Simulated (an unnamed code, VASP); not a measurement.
**TiNi in VASP and in the unnamed code**

```xyz
2
Lattice="2.9276 0.0000 0.0000 0.0000 2.9276 0.0000 0.0000 0.0000 2.9276" Properties=species:S:1:pos:R:3 pbc="T T T"
Ti    1.4638    1.4638    1.4638
Ni    0.0000    0.0000    0.0000
```

Change from the starting cell: volume scaled by 0.9405, PAW files.

Alike in both runs: task electric field gradients; functional r2SCAN; k mesh 14 × 14 × 14; occupations fermi-dirac, width 0.05 eV; no spin polarisation.

|  | VASP | unnamed code |
| --- | --- | --- |
| version | VASP 6.6.1 | unnamed code |
| potentials or method | VASP PAW PBE potentials, release 64 (Ti_sv, Ni) | PAW with the unnamed code's default frozen-core files, scalar-relativistic |
| plane-wave cutoff (eV) | 520 | 500 |
| valence electrons in the cell | 22 | 30 |

|  | VASP | unnamed code | unnamed code less VASP |
| --- | --- | --- | --- |
| pressure (GPa) | 12.8 | 12.2 | -0.59 |

VASP's potentials were made for PBE, not for r2SCAN. The functional is the same, so the differences come from potentials, cutoffs and numerics. VASP's potentials hold 22 valence electrons a cell and the unnamed code's 30, so a difference there can come from the potentials and not from the codes.

Time and hardware:

- unnamed code: 6.3 s of wall time on 1 thread (processor not recorded), started by `dft run input.yaml --threads 1 --pin off --max-ram 2048MiB --backend cpu --events-out ev --progress --plain --runs-dir out`.

Each run was timed once on a shared host, so it is rough. A time includes anything else that the run computed. The unnamed code was a development build.
